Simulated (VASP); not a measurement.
# ScAl3 (I4/mmm) in VASP: further runs

Runs on ScAl3. Level: LDA. Tasks: single point, relaxation of cell and atoms.

Everything below comes from runs of VASP 6.6.1. Logs are shortened: lines on timing, memory, paths and dates and some standing lists are left out, and cuts for length are marked.

## 1. The cell of the first run

The structure is tetragonal, space group I4/mmm (No. 139). The conventional cell has a = 3.953 Å, b = 3.953 Å, c = 8.663 Å, α = 90.00°, β = 90.00°, γ = 90.00°. Sc (site symmetry 4/mmm) has 12 Al at 2.80 to 2.93 Å within 3.7 Å. Al (site symmetry -4m2) has 8 Al at 2.80 to 2.93 Å and 4 Sc at 2.93 Å within 3.7 Å. Al (site symmetry 4/mmm) has 4 Sc at 2.80 Å and 8 Al at 2.93 Å within 3.7 Å.

## 2. Single point, LDA

INCAR reads:

```
SYSTEM = ScAl3
ALGO = Fast
EDIFF = 1E-7
ENCUT = 520
ISIF = 2
ISMEAR = 0
LASPH = .TRUE.
LCHARG = .FALSE.
LREAL = .FALSE.
LWAVE = .FALSE.
NBANDS = 18
NELM = 60
PREC = Accurate
SIGMA = 0.1
```

KPOINTS reads:

```
k-points
0
G
  14 14 14
  0 0 0
```

POSCAR reads:

```
ScAl3
1.0
   -1.9766558729      1.9766558729      4.3316147280
    1.9766558729     -1.9766558729      4.3316147280
    1.9766558729      1.9766558729     -4.3316147280
Sc Al
1 3
Direct
    0.0000000000      0.0000000000      0.0000000000
    0.7500000000      0.2500000000      0.5000000000
    0.2500000000      0.7500000000      0.5000000000
    0.5000000000      0.5000000000      0.0000000000
```

Potentials or basis: VASP PAW LDA potentials, release 64 (Sc_sv, Al).

On the command line:

```console
cat potpaw_LDA.64/Sc_sv/POTCAR potpaw_LDA.64/Al/POTCAR > POTCAR
mpirun -np 1 vasp_std > vasp.out
```

OUTCAR:

```text
SYSTEM = ScAl3
   EDIFF = 1E-7
   ENCUT = 520
   ISIF = 2
   ISMEAR = 0
   LASPH = .TRUE.
   LREAL = .FALSE.
   NELM = 60
   PREC = Accurate

 ion  position               nearest neighbor table
   1  0.000  0.000  0.000-   4 2.80   4 2.80   4 2.80   4 2.80   3 2.93   2 2.93   3 2.93   3 2.93
                             2 2.93   2 2.93   3 2.93   2 2.93
   2  0.750  0.250  0.500-   3 2.80   3 2.80   3 2.80   3 2.80   4 2.93   1 2.93   4 2.93   1 2.93
                             4 2.93   4 2.93   1 2.93   1 2.93
   3  0.250  0.750  0.500-   2 2.80   2 2.80   2 2.80   2 2.80   4 2.93   1 2.93   4 2.93   4 2.93
                             1 2.93   1 2.93   4 2.93   1 2.93
   4  0.500  0.500  0.000-   1 2.80   1 2.80   1 2.80   1 2.80   3 2.93   2 2.93   3 2.93   2 2.93
                             3 2.93   3 2.93   2 2.93   2 2.93

  LATTYP: Found a body centered tetragonal cell.
 ALAT       =     3.9533117458
 C/A-ratio  =     2.1913853531

  Lattice vectors:

 A1 = (  -1.9766558729,   1.9766558729,   4.3316147280)
 A2 = (   1.9766558729,  -1.9766558729,   4.3316147280)
 A3 = (   1.9766558729,   1.9766558729,  -4.3316147280)

Analysis of symmetry for initial positions (statically):
=====================================================================
 Subroutine PRICEL returns:
 Original cell was already a primitive cell.

 Routine SETGRP: Setting up the symmetry group for a
 body centered tetragonal supercell.

 Subroutine GETGRP returns: Found 16 space group operations
 (whereof 16 operations were pure point group operations)
 out of a pool of 16 trial point group operations.

The static configuration has the point symmetry D_4h.

Analysis of symmetry for dynamics (positions and initial velocities):
=====================================================================
 Subroutine PRICEL returns:
 Original cell was already a primitive cell.

 Routine SETGRP: Setting up the symmetry group for a
 body centered tetragonal supercell.

 Subroutine GETGRP returns: Found 16 space group operations
 (whereof 16 operations were pure point group operations)
 out of a pool of 16 trial point group operations.

The dynamic configuration has the point symmetry D_4h.

 Subroutine INISYM returns: Found 16 space group operations
 (whereof 16 operations are pure point group operations),
 and found     1 'primitive' translations

----------------------------------------------------------------------------------------

                                     Primitive cell
[... 97 lines left out ...]
   EDIFFG = 0.1E-05   stopping-criterion for IOM
   NSW    =      0    number of steps for IOM
   IBRION =     -1    ionic relax: 0-MD 1-quasi-New 2-CG
   NFREE  =      0    steps in history (QN), initial steepest desc. (CG)
   ISIF   =      2    stress and relaxation
   ISYM   =      2    0-nonsym 1-usesym 2-fastsym
   POTIM  = 0.5000    time-step for ionic-motion
   TEBEG  =    0.0;   TEEND  =   0.0 temperature during run
   PSTRESS=    0.0 pullay stress
   NELECT =      20.0000    total number of electrons
   NUPDOWN=      -1.0000    fix difference up-down
   EMIN   =  10.00;   EMAX   =-10.00  energy-range for DOS
   EFERMI =   0.00;   METHOD = LEGACY
   ISMEAR =     0;   SIGMA  =   0.10  broadening in eV -4-tet -1-fermi 0-gaus
   EFERMI_NEDOS =   21; number of points for ismear=-14 and -15
   IALGO  =     68    algorithm
   IMIX   =      4    mixing-type and parameters
     AMIX     =   0.40;   BMIX     =  1.00
     AMIX_MAG =   1.60;   BMIX_MAG =  1.00
  volume/ion in A,a.u.               =      16.92       114.21
  Fermi-wavevector in a.u.,A,eV,Ry     =   1.090337  2.060439 16.175086  1.188835
  Thomas-Fermi vector in A             =   2.226560
   LORBIT       =      0    0 simple, 1 ext, 2 COOP (PROOUT), +10 PAW based schemes
   GGA     = CA    functional components
   LHFCALC =     F    Hartree Fock is set to
   AEXX    =    0.0000 exact exchange contribution
   IVDW    =     0    specifies the selected vdW correction
   LEPSILON=     F    determine dielectric tensor
   LRPA    =     F    only Hartree local field effects (RPA)
 non-spin polarized calculation
 RMM-DIIS sequential band-by-band and
 Gauss-broadening in eV      SIGMA  =   0.10
  energy-cutoff  :      520.00
  volume of cell :       67.70
 maximum number of plane-waves:      1845
   NGX = 19   NGY = 19   NGZ = 19

 number of electron      20.0000001 magnetization

 Free energy of the ion-electron system (eV)
  ---------------------------------------------------
  ext. energy  EPLUGINS =         0.00000000
  ---------------------------------------------------
  free energy    TOTEN  =       -20.87401801 eV

  energy without entropy =      -20.86290543  energy(sigma->0) =      -20.86846172

 E-fermi :   6.7365     XC(G=0): -10.6455

 val. band max:        6.7356254184   @ k =   0.5000   0.1429   0.0714
 cond. band min:       6.7375960117   @ k =   0.2857   0.0714  -0.0000
 fundamental gap:      0.0019705933
 Fermi energy:         6.7365494806

 k-point     1 :       0.0000    0.0000    0.0000
  band No.  band energies     occupation
      1     -41.3320      2.00000
      2     -20.3971      2.00000
      3     -20.3723      2.00000
      4     -20.3723      2.00000
      5      -2.8813      2.00000
      6       4.1863      2.00000
[... 481 lines left out ...]
      5      -1.5444      2.00000
      6       2.0757      2.00000
[... 10 lines left out ...]
     17      11.8924      0.00000
     18      13.2368      0.00000

 [... further k-points ...]

------------------------ aborting loop because EDIFF is reached ----------------------------------------

  FORCE on cell =-STRESS in cart. coord.  units (eV):
  Direction    XX          YY          ZZ          XY          YZ          ZX
  --------------------------------------------------------------------------------------
  -------------------------------------------------------------------------------------
  Total        0.0488924      0.0488924      0.0479046      0.0000000      0.0000000     -0.0000000
  in kB        1.1571247      1.1571247      1.1337461      0.0000000      0.0000000     -0.0000000
  external PRESSURE =       1.1493318 kB  Pullay stress =       0.0000000 kB

 VOLUME and BASIS-vectors are now :
 -----------------------------------------------------------------------------
  energy-cutoff  :      520.00
  volume of cell :       67.70
      direct lattice vectors                 reciprocal lattice vectors
    -1.976655873  1.976655873  4.331614728     0.000000000  0.252952477  0.115430395
     1.976655873 -1.976655873  4.331614728     0.252952477  0.000000000  0.115430395
     1.976655873  1.976655873 -4.331614728     0.252952477  0.252952477  0.000000000

 POSITION                                       TOTAL-FORCE (eV/Angst)
 -----------------------------------------------------------------------------------
      0.00000      0.00000      0.00000         0.000000     -0.000000     -0.000000
      0.00000      1.97666      2.16581         0.000000      0.000000      0.000000
      1.97666      0.00000      2.16581        -0.000000      0.000000     -0.000000
      0.00000      0.00000      4.33161         0.000000     -0.000000     -0.000000
 -----------------------------------------------------------------------------------
    total drift:                               -0.000000     -0.000000      0.000000

  FREE ENERGIE OF THE ION-ELECTRON SYSTEM (eV)
  ---------------------------------------------------
  free  energy   TOTEN  =       -20.8740180130 eV

  energy  without entropy=      -20.8629054345  energy(sigma->0) =      -20.86846172
```

stdout:

```text
POSCAR found type information on POSCAR ScAl
 POSCAR found :  2 types and       4 ions
 scaLAPACK will be used
 LDA part: xc-table for (Slater(with rela. corr.)+CA(PZ))
 , standard interpolation
 POSCAR, INCAR and KPOINTS ok, starting setup
 FFT: planning ... GRIDC
 FFT: planning ... GRID_SOFT
 FFT: planning ... GRID
 WAVECAR not read
 entering main loop
```

Run time: 14 min. Hardware: 1 thread of Oxide Virtual Turin-like, shared host; peak memory 0.37 GiB.

What came out:

| Quantity | Value |
| --- | --- |
| Free energy | -20.8740 eV |
| Pressure | 0.1 GPa |
| Band gap on the k mesh | zero (bands 10 and 11 overlap by 2.15 eV) |

## 3. Relaxation of cell and atoms, LDA

This run uses another cell than the first one, of 17.92 Å³/atom.

INCAR reads:

```
SYSTEM = ScAl3
PREC = Accurate
ENCUT = 600
EDIFF = 1E-6
ISMEAR = 0
SIGMA = 0.1
LREAL = .FALSE.
LASPH = .TRUE.
NELM = 80
ALGO = Fast
ISIF = 3
LWAVE = .FALSE.
LCHARG = .FALSE.
GGA = CA
IBRION = 2
NSW = 100
EDIFFG = -0.005
```

KPOINTS reads:

```
regular mesh
0
G
  14 14 14
  0 0 0
```

POSCAR reads:

```
ScAl3
1.0
   -2.0127950000      2.0127950000      4.4231960000
    2.0127950000     -2.0127950000      4.4231960000
    2.0127950000      2.0127950000     -4.4231960000
Sc Al
1 3
Direct
    0.0000000000      0.0000000000      0.0000000000
    0.7500000000      0.2500000000      0.5000000000
    0.2500000000      0.7500000000      0.5000000000
    0.5000000000      0.5000000000      0.0000000000
```

Potentials or basis: VASP PAW LDA potentials, release 64 (Sc_sv, Al).

On the command line:

```console
cat potpaw_LDA.64/Sc_sv/POTCAR potpaw_LDA.64/Al/POTCAR > POTCAR
mpirun -np 1 vasp_std > vasp.out
```

OUTCAR:

```text
SYSTEM = ScAl3
   PREC = Accurate
   ENCUT = 600
   EDIFF = 1E-6
   ISMEAR = 0
   LREAL = .FALSE.
   LASPH = .TRUE.
   NELM = 80
   ISIF = 3
   GGA = CA
   IBRION = 2
   NSW = 100
   EDIFFG = -0.005

 ion  position               nearest neighbor table
   1  0.000  0.000  0.000-   4 2.85   4 2.85   4 2.85   4 2.85   2 2.99   2 2.99   3 2.99   3 2.99
                             3 2.99   2 2.99   3 2.99   2 2.99
   2  0.750  0.250  0.500-   3 2.85   3 2.85   3 2.85   3 2.85   4 2.99   4 2.99   1 2.99   1 2.99
                             4 2.99   1 2.99   4 2.99   1 2.99
   3  0.250  0.750  0.500-   2 2.85   2 2.85   2 2.85   2 2.85   1 2.99   1 2.99   4 2.99   4 2.99
                             4 2.99   1 2.99   4 2.99   1 2.99
   4  0.500  0.500  0.000-   1 2.85   1 2.85   1 2.85   1 2.85   3 2.99   3 2.99   2 2.99   2 2.99
                             3 2.99   2 2.99   3 2.99   2 2.99

  LATTYP: Found a body centered tetragonal cell.
 ALAT       =     4.0255900000
[... 481 lines left out ...]
      9       5.6705      2.00000
     10       5.7587      2.00000
     11       8.3900      0.00000
     12       8.4454      0.00000
     13       8.4454      0.00000
     14       8.4806      0.00000
[... 377 lines left out ...]
      1     -41.3591      2.00000
      2     -20.4279      2.00000
      3     -20.4238      2.00000
      4     -20.4066      2.00000
      5      -1.5546      2.00000
      6       2.0616      2.00000
      7       3.1486      2.00000
      8       4.9210      2.00000
      9       5.2832      2.00000
     10       6.6555      1.62165
     11       6.9131      0.00574
     12       8.9057      0.00000
     13       9.1027      0.00000
     14      10.0905      0.00000

 [... further k-points ...]

------------------------ aborting loop because EDIFF is reached ----------------------------------------

  FORCE on cell =-STRESS in cart. coord.  units (eV):
  Direction    XX          YY          ZZ          XY          YZ          ZX
  --------------------------------------------------------------------------------------
  -------------------------------------------------------------------------------------
  Total       -0.0134564     -0.0134564      0.0042725      0.0000000      0.0000000      0.0000000
  in kB       -0.3177900     -0.3177900      0.1009009      0.0000000      0.0000000      0.0000000
  external PRESSURE =      -0.1782264 kB  Pullay stress =       0.0000000 kB
[... 19 lines left out ...]
  FREE ENERGIE OF THE ION-ELECTRON SYSTEM (eV)
  ---------------------------------------------------
  free  energy   TOTEN  =       -20.8745037854 eV

  energy  without entropy=      -20.8633781074  energy(sigma->0) =      -20.86894095

 reached required accuracy - stopping structural energy minimisation
```

OSZICAR:

```text
N       E                     dE             d eps       ncg     rms          rms(c)
DAV:   1     0.126865925868E+03    0.12687E+03   -0.89793E+03  6864   0.145E+03
DAV:   2    -0.133408534385E+02   -0.14021E+03   -0.13818E+03  7078   0.386E+02
DAV:   3    -0.218119931865E+02   -0.84711E+01   -0.81148E+01 11208   0.804E+01
[... 75 lines left out ...]
DAV:   1    -0.208749455853E+02   -0.46264E-03   -0.12419E-02  9420   0.192E+00    0.165E-01
RMM:   2    -0.208744314117E+02    0.51417E-03   -0.13591E-03  7188   0.669E-01    0.473E-02
RMM:   3    -0.208745505998E+02   -0.11919E-03   -0.15831E-03  9013   0.264E-01    0.307E-02
RMM:   4    -0.208745148461E+02    0.35754E-04   -0.11503E-04  7890   0.142E-01    0.157E-02
RMM:   5    -0.208745036349E+02    0.11211E-04   -0.10808E-04  7686   0.888E-02    0.565E-03
RMM:   6    -0.208745037854E+02   -0.15055E-06   -0.79973E-06  5712   0.439E-02
   8 F= -.20874504E+02 E0= -.20868941E+02  d E =-.212352E-04
```

CONTCAR:

```text
ScAl3
   1.00000000000000
    -1.9781788025995599    1.9781788025995599    4.3341898522909394
     1.9781788025995599   -1.9781788025995599    4.3341898522909394
     1.9781788025995599    1.9781788025995599   -4.3341898522909394
  Sc              Al
     1     3
Direct
     0.0000000000000000    1.0000000000000000    0.0000000000000000
     0.7500000000000000    0.2500000000000000    0.5000000000000000
     0.2500000000000000    0.7500000000000000    0.5000000000000000
     0.5000000000000000    0.5000000000000000    0.0000000000000000

  0.00000000E+00  0.00000000E+00  0.00000000E+00
  0.00000000E+00  0.00000000E+00  0.00000000E+00
  0.00000000E+00  0.00000000E+00  0.00000000E+00
  0.00000000E+00  0.00000000E+00  0.00000000E+00
```

Run time: 43 min. Hardware: 1 thread of Oxide Virtual Turin-like, shared host; peak memory 0.42 GiB.

What came out:

| Property | Result |
| --- | --- |
| Free energy | -20.8745 eV |
| Relaxed volume | 16.96 Å³/atom |
| Relaxed cell | a = 5.159 Å, b = 5.159 Å, c = 5.159 Å, α = 134.90°, β = 134.90°, γ = 65.68° |
| Space group after relaxing (to 0.1 Å) | I4/mmm (No. 139) |
| Energy gained by relaxing | 14.4 meV/atom |
| Ionic steps | 8 |
| Pressure after relaxing | 0.0 GPa |
| Band gap on the k mesh | zero (bands 10 and 11 overlap by 2.15 eV) |

The path:
| step | energy change (eV) | largest force (eV/Å) | pressure (GPa) | volume (Å³) |
| --- | --- | --- | --- | --- |
| 1 | 0.0000 | 0.0000 | -4.53 | 71.68 |
| 2 | -0.0505 | 0.0000 | 1.82 | 66.55 |
| 3 | -0.0574 | 0.0000 | -0.06 | 67.81 |
| 4 | -0.0574 | 0.0000 | 0.08 | 67.74 |
| 5 | -0.0576 | 0.0000 | 0.11 | 67.72 |
| 6 | -0.0576 | 0.0000 | 0.11 | 67.71 |
| 7 | -0.0576 | 0.0000 | 0.11 | 67.72 |
| 8 | -0.0576 | 0.0000 | -0.02 | 67.84 |

Final structure:
```yaml
crystal:
  lattice:
    - [-1.97818, 1.97818, 4.33419]
    - [1.97818, -1.97818, 4.33419]
    - [1.97818, 1.97818, -4.33419]
  atoms:
    - { symbol: Sc, position: [0.00000, 0.00000, 0.00000] }
    - { symbol: Al, position: [0.75000, 0.25000, 0.50000] }
    - { symbol: Al, position: [0.25000, 0.75000, 0.50000] }
    - { symbol: Al, position: [0.50000, 0.50000, 0.00000] }
```
